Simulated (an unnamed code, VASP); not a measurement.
TiS2: VASP beside the unnamed code

Contents of POSCAR:

```
TiS2
1.0
    3.4106015401      0.0000000000      0.0000000000
   -1.7053007700      2.9536675759      0.0000000000
    0.0000000000      0.0000000000      5.7387202278
Ti S
1 2
Direct
    0.0000000000      0.0000000000      0.0000000000
    0.3333333333      0.6666666667      0.2449123195
    0.6666666667      0.3333333333      0.7550876805
```

Contents of INCAR.step1:

```
  PREC = Accurate
  ENCUT = 400
  EDIFF = 1E-5
  ISMEAR = -1
  SIGMA = 0.02
  LREAL = False
  LASPH = True
  NELM = 120
  ALGO = Normal
  ISIF = 2
  LWAVE = True
  LCHARG = False
  NBANDS = 19
  GGA = PE
  GGA_COMPAT = False
```

Contents of INCAR.step2:

```
  PREC = Accurate
  ENCUT = 400
  EDIFF = 1E-6
  ISMEAR = -1
  SIGMA = 0.02
  LREAL = False
  LASPH = True
  NELM = 120
  ALGO = Normal
  ISIF = 2
  LWAVE = False
  LCHARG = False
  GGA = PE
  LHFCALC = True
  HFSCREEN = 0.2079
  PRECFOCK = Normal
  NBANDS = 19
  ISTART = 1
  GGA_COMPAT = False
```

The input KPOINTS:

```
Automatic mesh
0
Gamma
  6 6 4
```

Input for the unnamed code:

```yaml
crystal:
  lattice:
    - [3.4106015401, 0.0, 0.0]
    - [-1.70530077, 2.9536675759, 0.0]
    - [0.0, 0.0, 5.7387202278]
  atoms:
    - { symbol: Ti, position: [0.0, 0.0, 0.0] }
    - { symbol: S, position: [0.3333333333, 0.6666666667, 0.2449123195] }
    - { symbol: S, position: [0.6666666667, 0.3333333333, 0.7550876805] }
kpoints:
  mp_grid: { grid: [6, 6, 4] }
  band_path:
    path:
      - [0.0, 0.0, 0.0]
      - [0.5, 0.0, 0.0]
      - [0.3333333333, 0.3333333333, 0.0]
      - [0.0, 0.0, 0.5]
      - [0.5, 0.0, 0.5]
      - [0.3333333333, 0.3333333333, 0.5]
    npoints: 1
hamiltonian:
  xc: hse06
scf:
  occupations: { method: fermi_dirac, width: 0.02 }
  n_extra_bands: 4
output:
  forces: true
  stress: true
  eigenvalues: true
```

Alike in both runs: task single point; functional HSE06; k mesh 6 × 6 × 4; occupations fermi-dirac, width 0.02 eV; no spin polarisation.

|  | VASP | unnamed code |
| --- | --- | --- |
| version | VASP 6.6.1 | unnamed code |
| potentials or method | VASP PAW PBE potentials, release 64 (Ti_sv, S) | plane waves, PAW |
| plane-wave cutoff (eV) | 400 | 420 |
| valence electrons in the cell | 24 | 24 |

|  | VASP | unnamed code | unnamed code less VASP |
| --- | --- | --- | --- |
| pressure (GPa) | -0.4 | 0.0 | +0.39 |
| traceless stress, the component that is largest in VASP (GPa) | 0.32 | 0.26 | -0.059 |
| rms of the force components (eV/Å) | 0.111 | 0.112 | +0.0015 |

Atom by atom the forces differ by 0.002 eV/Å (rms over components). The functional is the same, so the differences come from potentials, cutoffs and numerics. The unnamed code's warnings: stress exchange threshold loose, stress scf threshold loose.
